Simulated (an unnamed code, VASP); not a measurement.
# SiC in VASP and in the unnamed code

The input INCAR:

```
SYSTEM = SiC
PREC = Accurate ; ENCUT = 520
EDIFF = 1E-6 ; ISMEAR = 0
SIGMA = 0.02 ; LREAL = .FALSE.
LASPH = .TRUE. ; NELM = 120
ALGO = Normal ; ISIF = 2
LWAVE = .FALSE. ; LCHARG = .TRUE.
LDIPOL = .TRUE. ; IDIPOL = 3
DIPOL = 0.5 0.5 0.500 ; GGA = PE
IVDW = 12 ; LELF = .TRUE.
LVHAR = .TRUE. ; LVACPOTAV = .TRUE.
NBANDS = 11 ; GGA_COMPAT = .FALSE.
NELMDL = -8
```

File KPOINTS:

```
Automatic mesh
0
G
  9 9 1
  0 0 0
```

Contents of POSCAR:

```
SiC
1.0
    3.0160000000      0.0000000000      0.0000000000
   -1.5080000000      2.6119326178      0.0000000000
    0.0000000000      0.0000000000     28.0000000000
C Si
1 1
Direct
    0.3333333333      0.6666666667      0.5153035714
    0.6666666667      0.3333333333      0.4846964286
```

Input for the unnamed code:

```yaml
crystal:
  lattice:
    - [3.016, 0.0, 0.0]
    - [-1.508, 2.6119326178, 0.0]
    - [0.0, 0.0, 28.0]
  atoms:
    - { symbol: C, position: [0.3333333333, 0.6666666667, 0.5153035714] }
    - { symbol: Si, position: [0.6666666667, 0.3333333333, 0.4846964286] }
  periodic: [true, true, false]
basis:
  ecutwfc: 420
kpoints:
  mp_grid: { grid: [9, 9, 1] }
hamiltonian:
  xc: pbe
  dispersion: d3bj
scf:
  occupations: { method: gaussian, width: 0.02 }
output:
  forces: true
  stress: true
  eigenvalues: true
  write_density: true
  write_potential: true
  elf: true
  volumetric_format: npy
```

Alike in both runs: task single point; functional PBE; dispersion D3(BJ); k mesh 9 × 9 × 1; occupations gaussian, width 0.02 eV; no spin polarisation.

|  | VASP | unnamed code |
| --- | --- | --- |
| version | VASP 6.6.1 | unnamed code |
| potentials or method | VASP PAW PBE potentials, release 64 (C, Si), cutoff 520 eV | scalar-relativistic, plane waves, PAW |
| valence electrons in the cell | 8 | 8 |

|  | VASP | unnamed code | unnamed code less VASP |
| --- | --- | --- | --- |
| gap on the k mesh at the Fermi level (eV) | none | none | - |
| rms of the force components (eV/Å) | 3.101 | 3.105 | +0.0038 |
| work function, face that differs most (eV) | 3.31 | 3.30 | -0.016 |

Atom by atom the forces differ by 0.004 eV/Å (rms over components). A gap of «none» marks a metal or a gap that the smearing closes.

Run times:

|  | VASP | unnamed code |
| --- | --- | --- |
| wall time | not given | 1.3 s |
| run on | 1 core | 4 threads |
| processor | Intel Xeon Platinum 8559C (Emerald Rapids) | Intel Xeon 6975P-C (Granite Rapids) |
| launch command | `mpirun -np 1 vasp_std > vasp.out` | `dft run input.yaml --threads 4 --pin off --max-ram 12288MiB --backend cpu --events-out ev --progress --plain --runs-dir out` |

Each time is that of a single run on a shared host, so it is rough. A run may also have computed things that aren't shown. The unnamed code was a development build. These times show the scale of the cost.
